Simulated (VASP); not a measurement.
Write the native input for VASP 6.6.1 that does the following.

```
Task                   : single point
Functional             : PBE
Potentials or basis    : VASP PAW PBE potentials, release 64 (Ac, Te)
Cutoff                 : 520 eV
k mesh                 : 4 × 4 × 4
Occupations            : gaussian, width 0.05 eV
Spin                   : no spin polarisation
Dipole correction      : no
Further INCAR settings : ALGO = Normal; EDIFF = 1e-06; NBANDS = 25
```

The structure of AcTe lies in POSCAR:

```
AcTe
1.0
    5.2972395797      0.0000000000      0.0000000000
   -2.6486197899      4.5875440459      0.0000000000
    0.0000000000      0.0000000000      7.3830551091
Ac Te
2 2
Direct
    0.0000000000      0.0000000000      0.0000000000
    0.0000000000      0.0000000000      0.5000000000
    0.3333333333      0.6666666667      0.2500000000
    0.6666666667      0.3333333333      0.7500000000
```

One way to write it, as run:

INCAR

```
SYSTEM = AcTe
  ALGO = Normal
  EDIFF = 1E-6
  ENCUT = 520
  GGA = PE
  ISIF = 2
  ISMEAR = 0
  LASPH = .TRUE.
  LCHARG = .TRUE.
  LELF = .TRUE.
  LREAL = .FALSE.
  LVHAR = .TRUE.
  LWAVE = .FALSE.
  NBANDS = 25
  NELM = 100
  PREC = Accurate
  SIGMA = 0.05
```

KPOINTS

```
k-points
0
G
  4 4 4
  0 0 0
```

Potentials or basis: VASP PAW PBE potentials, release 64 (Ac, Te).

The run is started by

```bash
$ cat potpaw_PBE.64/Ac/POTCAR potpaw_PBE.64/Te/POTCAR > POTCAR
$ mpirun -np 1 vasp_std > vasp.out
```

Results of the run:

```yaml
Pressure: -3.5 GPa
Band_gap_on_the_k_mesh: zero (bands 17 and 18 overlap by 0.81 eV)
```

Caveat: the cell stands under tension; spin-orbit coupling is left out, which moves the levels of the heavy elements.

It took 37 s on 1 thread of Intel(R) Xeon(R) 6975P-C (Granite Rapids), on a shared host, peak memory 0.31 GiB.
